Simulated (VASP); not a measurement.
# WC (Pm) in VASP: notebook

Runs on WC. Level: PBEsol. Tasks: single point.

All numbers are computed with VASP 6.6.1; they aren't measurements. Logs are shortened: lines on timing, memory, paths and dates and some standing lists are left out, and cuts for length are marked.

**1. The cell of the first run**

Symmetry: Pm, No. 6, monoclinic system. Conventional cell: a = 2.901 Å, b = 2.829 Å, c = 2.901 Å, α = 90.00°, β = 120.00°, γ = 90.00°. W (site symmetry m) has 6 C at 1.99 to 2.36 Å within 2.6 Å. Within 2.6 Å of C (site symmetry m) lie 6 W at 1.99 to 2.36 Å.

**2. Single point, PBEsol (atom 1 (W) moved by (-0.200, +0.200) A along x and y)**

INCAR reads:

```
PREC = Accurate
ENCUT = 520
EDIFF = 1E-6
ISMEAR = 0
SIGMA = 0.15
LREAL = False
LASPH = True
NELM = 60
ALGO = Normal
ISIF = 2
LWAVE = False
LCHARG = False
GGA = PS
NBANDS = 16
```

KPOINTS reads:

```
regular mesh
0
Gamma
  18 18 16
```

POSCAR reads:

```
WC
1.0
    2.9005014360      0.0000000000      0.0000000000
   -1.4502507180      2.5119079273      0.0000000000
    0.0000000000      0.0000000000      2.8290000000
W C
1 1
Direct
   -0.0291432182      0.0796207527      0.0000000000
    0.6666666667      0.3333333333      0.5000000000
```

Potentials or basis: VASP PAW PBE potentials, release 64 (W_sv, C).

Command:

```bash
$ cat potpaw_PBE.64/W_sv/POTCAR potpaw_PBE.64/C/POTCAR > POTCAR
$ mpirun -np 1 vasp_std > vasp.out
```

OUTCAR:

```text
PREC = Accurate
   ENCUT = 520
   EDIFF = 1E-6
   ISMEAR = 0
   LREAL = False
   LASPH = True
   NELM = 60
   ISIF = 2
   GGA = PS

 ion  position               nearest neighbor table
   1  0.971  0.080  0.000-   2 1.99   2 1.99   2 2.27   2 2.27   2 2.36   2 2.36
   2  0.667  0.333  0.500-   1 1.99   1 1.99   1 2.27   1 2.27   1 2.36   1 2.36

  LATTYP: Found a hexagonal cell.
 ALAT       =     2.9005014360
 C/A-ratio  =     0.9753485949

  Lattice vectors:

 A1 = (   2.9005014360,   0.0000000000,   0.0000000000)
 A2 = (  -1.4502507180,   2.5119079273,   0.0000000000)
 A3 = (   0.0000000000,   0.0000000000,   2.8290000000)

Analysis of symmetry for initial positions (statically):
=====================================================================
 Subroutine PRICEL returns:
 Original cell was already a primitive cell.

 Routine SETGRP: Setting up the symmetry group for a
 hexagonal supercell.

 Subroutine GETGRP returns: Found  2 space group operations
 (whereof  2 operations were pure point group operations)
 out of a pool of 24 trial point group operations.

The static configuration has the point symmetry C_1h.

Analysis of symmetry for dynamics (positions and initial velocities):
=====================================================================
 Subroutine PRICEL returns:
 Original cell was already a primitive cell.

 Routine SETGRP: Setting up the symmetry group for a
 hexagonal supercell.

 Subroutine GETGRP returns: Found  2 space group operations
 (whereof  2 operations were pure point group operations)
 out of a pool of 24 trial point group operations.

The dynamic configuration has the point symmetry C_1h.

 Subroutine INISYM returns: Found  2 space group operations
 (whereof  2 operations are pure point group operations),
 and found     1 'primitive' translations

----------------------------------------------------------------------------------------

                                     Primitive cell

  volume of cell :      20.6115

  direct lattice vectors                    reciprocal lattice vectors
     2.900501436  0.000000000  0.000000000     0.344767973  0.199051882  0.000000000
    -1.450250718  2.511907927  0.000000000     0.000000000  0.398103764  0.000000000
     0.000000000  0.000000000  2.829000000     0.000000000  0.000000000  0.353481796

  length of vectors
     2.900501436  2.900501436  2.829000000     0.398103764  0.398103764  0.353481796

  position of ions in fractional coordinates (direct lattice)
     0.970856782  0.079620753  0.000000000
     0.666666667  0.333333333  0.500000000

  ion indices of the primitive-cell ions
   primitive index   ion index
                 1           1
                 2           2

----------------------------------------------------------------------------------------

 KPOINTS: regular mesh

Automatic generation of k-mesh.
 Grid dimensions read from file:
 generate k-points for:   18   18   16

 Generating k-lattice:

  Cartesian coordinates                     Fractional coordinates (reciprocal lattice)
     0.019153776  0.011058438  0.000000000     0.055555556  0.000000000  0.000000000
     0.000000000  0.022116876  0.000000000     0.000000000  0.055555556  0.000000000
     0.000000000  0.000000000  0.022092612     0.000000000  0.000000000  0.062500000

  Length of vectors
     0.022116876  0.022116876  0.022092612

  Shift w.r.t. Gamma in fractional coordinates (k-lattice)
     0.000000000  0.000000000  0.000000000

 Subroutine IBZKPT returns following result:
 ===========================================

 Found   1476 irreducible k-points:

 Following reciprocal coordinates:
            Coordinates               Weight
  0.000000  0.000000  0.000000      1.000000
  0.055556  0.000000  0.000000      2.000000
  0.000000  0.055556  0.000000      2.000000
 -0.055556  0.055556  0.000000      2.000000
  0.111111  0.000000  0.000000      2.000000
  0.000000  0.111111  0.000000      2.000000
[... 16 lines left out ...]
  0.444444 -0.000000  0.000000      2.000000
  0.000000  0.444444  0.000000      2.000000
 [... further k-points ...]
   k-points           NKPTS =   1476   k-points in BZ     NKDIM =   1476   number of bands    NBANDS=     16
   number of dos      NEDOS =    301   number of ions     NIONS =      2
   total plane-waves  NPLWV =  13824
   dimension x,y,z NGX =    24 NGY =   24 NGZ =   24
   dimension x,y,z NGXF=    48 NGYF=   48 NGZF=   48
   ions per type =               1   1
   NGX,Y,Z   is equivalent  to a cutoff of  13.76, 13.76, 14.10 a.u.
   NGXF,Y,Z  is equivalent  to a cutoff of  27.51, 27.51, 28.21 a.u.
 SYSTEM =  unknown system
   PREC   = accura    normal or accurate (medium, high low for compatibility)
   ISTART =      0    job   : 0-new  1-cont  2-samecut
   ICHARG =      2    charge: 1-file 2-atom 10-const
   ISPIN  =      1    spin polarized calculation?
   LNONCOLLINEAR =      F non collinear calculations
   LSORBIT =      F    spin-orbit coupling
   LASPH  =      T    aspherical Exc in radial PAW
   ENCUT  =  520.0 eV  38.22 Ry    6.18 a.u.   5.39  5.39  5.26*2*pi/ulx,y,z
   NELM   =     60;   NELMIN=  2; NELMDL= -5     # of ELM steps
   EDIFF  = 0.1E-05   stopping-criterion for ELM
   LREAL  =      F    real-space projection
   EDIFFG = 0.1E-04   stopping-criterion for IOM
   NSW    =      0    number of steps for IOM
   IBRION =     -1    ionic relax: 0-MD 1-quasi-New 2-CG
   NFREE  =      0    steps in history (QN), initial steepest desc. (CG)
   ISIF   =      2    stress and relaxation
   ISYM   =      2    0-nonsym 1-usesym 2-fastsym
   POTIM  = 0.5000    time-step for ionic-motion
   TEBEG  =    0.0;   TEEND  =   0.0 temperature during run
   PSTRESS=    0.0 pullay stress
   NELECT =      18.0000    total number of electrons
   NUPDOWN=      -1.0000    fix difference up-down
   EMIN   =  10.00;   EMAX   =-10.00  energy-range for DOS
   EFERMI =   0.00;   METHOD = LEGACY
   ISMEAR =     0;   SIGMA  =   0.15  broadening in eV -4-tet -1-fermi 0-gaus
   EFERMI_NEDOS =   21; number of points for ismear=-14 and -15
   IALGO  =     38    algorithm
   IMIX   =      4    mixing-type and parameters
     AMIX     =   0.40;   BMIX     =  1.00
     AMIX_MAG =   1.60;   BMIX_MAG =  1.00
  volume/ion in A,a.u.               =      10.31        69.55
  Fermi-wavevector in a.u.,A,eV,Ry     =   1.564813  2.957068 33.315762  2.448639
  Thomas-Fermi vector in A             =   2.667381
   LORBIT       =      0    0 simple, 1 ext, 2 COOP (PROOUT), +10 PAW based schemes
   GGA     = PS    functional components
   LHFCALC =     F    Hartree Fock is set to
   AEXX    =    0.0000 exact exchange contribution
   IVDW    =     0    specifies the selected vdW correction
   LEPSILON=     F    determine dielectric tensor
   LRPA    =     F    only Hartree local field effects (RPA)
 non-spin polarized calculation
 Gauss-broadening in eV      SIGMA  =   0.15
  energy-cutoff  :      520.00
  volume of cell :       20.61
 maximum number of plane-waves:       580
 NGX is ok and might be reduce to    24

 number of electron      18.0000001 magnetization

 Free energy of the ion-electron system (eV)
  ---------------------------------------------------
  ext. energy  EPLUGINS =         0.00000000
  ---------------------------------------------------
  free energy    TOTEN  =       -23.22242557 eV

  energy without entropy =      -23.21847337  energy(sigma->0) =      -23.22044947

 E-fermi :  11.2921     XC(G=0): -13.9406

 val. band max:       11.2902773641   @ k =   0.0000   0.1667   0.3750
 cond. band min:      11.2934944010   @ k =  -0.1111   0.1667  -0.3750
 fundamental gap:      0.0032170369
 Fermi energy:        11.2921158087

 k-point     1 :       0.0000    0.0000    0.0000
  band No.  band energies     occupation
      1     -62.8085      2.00000
      2     -26.8746      2.00000
      3     -26.7155      2.00000
      4     -26.7004      2.00000
      5      -3.4708      2.00000
      6       6.1631      2.00000
[... 8 lines left out ...]
     15      25.1986      0.00000
     16      26.3170      0.00000

 k-point     2 :       0.0556    0.0000    0.0000
  band No.  band energies     occupation
      1     -62.8066      2.00000
      2     -26.8712      2.00000
      3     -26.7421      2.00000
      4     -26.7066      2.00000
      5      -3.3895      2.00000
      6       6.2013      2.00000
[... 8 lines left out ...]
     15      24.9118      0.00000
     16      26.5948      0.00000

 k-point     3 :       0.0000    0.0556    0.0000
  band No.  band energies     occupation
      1     -62.8066      2.00000
      2     -26.8713      2.00000
      3     -26.7305      2.00000
      4     -26.7176      2.00000
      5      -3.3945      2.00000
      6       6.2077      2.00000
[... 8 lines left out ...]
     15      24.7213      0.00000
     16      26.8544      0.00000

 k-point     4 :      -0.0556    0.0556    0.0000
  band No.  band energies     occupation
      1     -62.8066      2.00000
      2     -26.8709      2.00000
      3     -26.7368      2.00000
      4     -26.7129      2.00000
      5      -3.3820      2.00000
      6       6.1701      2.00000
[... 8 lines left out ...]
     15      25.2755      0.00000
     16      26.5545      0.00000
[... 324 lines left out ...]
 k-point    22 :      -0.3889    0.3889    0.0000
  band No.  band energies     occupation
      1     -62.7544      2.00000
      2     -27.4713      2.00000
      3     -26.8864      2.00000
      4     -26.7651      2.00000
      5      -0.1332      2.00000
      6       3.7152      2.00000
[... 8 lines left out ...]
     15      25.1702      0.00000
     16      28.8383      0.00000

 k-point    23 :       0.4444   -0.0000    0.0000
  band No.  band energies     occupation
      1     -62.7497      2.00000
      2     -27.5272      2.00000
      3     -26.8911      2.00000
      4     -26.7627      2.00000
      5      -0.3018      2.00000
      6       4.1738      2.00000
[... 8 lines left out ...]
     15      23.2996      0.00000
     16      27.3011      0.00000

 k-point    24 :       0.0000    0.4444    0.0000
  band No.  band energies     occupation
      1     -62.7501      2.00000
      2     -27.5007      2.00000
      3     -26.9020      2.00000
      4     -26.7681      2.00000
      5      -0.6672      2.00000
      6       4.5339      2.00000
[... 8 lines left out ...]
     15      23.6103      0.00000
     16      27.4495      0.00000

 [... further k-points ...]

------------------------ aborting loop because EDIFF is reached ----------------------------------------

  FORCE on cell =-STRESS in cart. coord.  units (eV):
  Direction    XX          YY          ZZ          XY          YZ          ZX
  --------------------------------------------------------------------------------------
  -------------------------------------------------------------------------------------
  Total        2.3489751      0.1358638      3.0874615     -1.1349021      0.0000000      0.0000000
  in kB      182.5909501     10.5609866    239.9951043    -88.2184140      0.0000000      0.0000000
  external PRESSURE =     144.3823470 kB  Pullay stress =       0.0000000 kB

 VOLUME and BASIS-vectors are now :
 -----------------------------------------------------------------------------
  energy-cutoff  :      520.00
  volume of cell :       20.61
      direct lattice vectors                 reciprocal lattice vectors
     2.900501436  0.000000000  0.000000000     0.344767973  0.199051882  0.000000000
    -1.450250718  2.511907927  0.000000000     0.000000000  0.398103764  0.000000000
     0.000000000  0.000000000  2.829000000     0.000000000  0.000000000  0.353481796

 POSITION                                       TOTAL-FORCE (eV/Angst)
 -----------------------------------------------------------------------------------
      2.70050      0.20000      0.00000         3.865486     -2.974982      0.000000
      1.45025      0.83730      1.41450        -3.865486      2.974982      0.000000
 -----------------------------------------------------------------------------------
    total drift:                               -0.000208      0.000055     -0.000000

  FREE ENERGIE OF THE ION-ELECTRON SYSTEM (eV)
  ---------------------------------------------------
  free  energy   TOTEN  =       -23.2224255668 eV

  energy  without entropy=      -23.2184733750  energy(sigma->0) =      -23.22044947
```

It took 1.9 min on 1 thread of Intel Xeon 6975P-C (Granite Rapids), shared host; peak memory 0.55 GiB.

Results:

| Quantity | Value |
| --- | --- |
| Free energy | -23.2224 eV |
| Pressure | 14.4 GPa |
| Largest force | 4.878 eV/Å |
| Band gap on the k mesh | zero (bands 9 and 10 overlap by 1.44 eV) |

Forces on the atoms (eV/Å):
```
W    3.865 -2.975  0.000
C   -3.865  2.975  0.000
```

Caveat: the cell differs from its parent crystal (atom 1 (W) moved by (-0.200, +0.200) A along x and y); the stress differs along the axes, from 1 to 24 GPa; the PAW data sets were made with another functional, which shifts forces and pressure a little; spin-orbit coupling is left out, which moves the levels of the heavy elements.

[end of part 1 of 2]
